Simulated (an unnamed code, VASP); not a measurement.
## LaHg2 in VASP and in the unnamed code

```
La Hg
1.0
     4.95800    0.00000    0.00000
    -2.47900    4.29375    0.00000
     0.00000    0.00000    3.67640
La Hg
1 2
Direct
  0.00000 0.00000 0.00000
  0.33333 0.66667 0.50000
  0.66667 0.33333 0.50000
```

Change from the starting cell: zz strain of +1 %, PAW files.

Alike in both runs: task electric field gradients; functional LDA; k mesh 8 × 8 × 9; occupations fermi-dirac, width 0.08 eV; no spin polarisation.

```csv
,VASP,unnamed code
version,VASP 6.6.1,unnamed code
potentials or method,"VASP PAW LDA potentials, release 64 (La, Hg)","PAW with the unnamed code's default frozen-core files, scalar-relativistic"
plane-wave cutoff (eV),520,420
valence electrons in the cell,35,51
```

|  | VASP | unnamed code | unnamed code less VASP |
| --- | --- | --- | --- |
| pressure (GPa) | -3.0 | -3.4 | -0.42 |
| traceless stress, the component that is largest in VASP (GPa) | -0.92 | -0.64 | +0.273 |
| size of Vzz on the site where it differs most (V/Å²) | 318.6 | 283.7 | -34.96 |

LDA's correlation is that of Perdew and Zunger in VASP and of Perdew and Wang (1992) in the unnamed code. VASP's potentials hold 35 valence electrons a cell and the unnamed code's 51, so a difference there can come from the potentials and not from the codes.

Neither program's run includes spin-orbit coupling.

How long it took:

- unnamed code: 4.9 s of wall time on 1 thread of an Intel Xeon 6975P-C (Granite Rapids), started by `dft run input.yaml --threads 1 --pin off --max-ram 4096MiB --backend cpu --events-out ev --progress --plain --runs-dir out`.

Each time is that of a single run on a shared host, so it is rough. A run may also have computed things that aren't shown. The unnamed code was a development build.
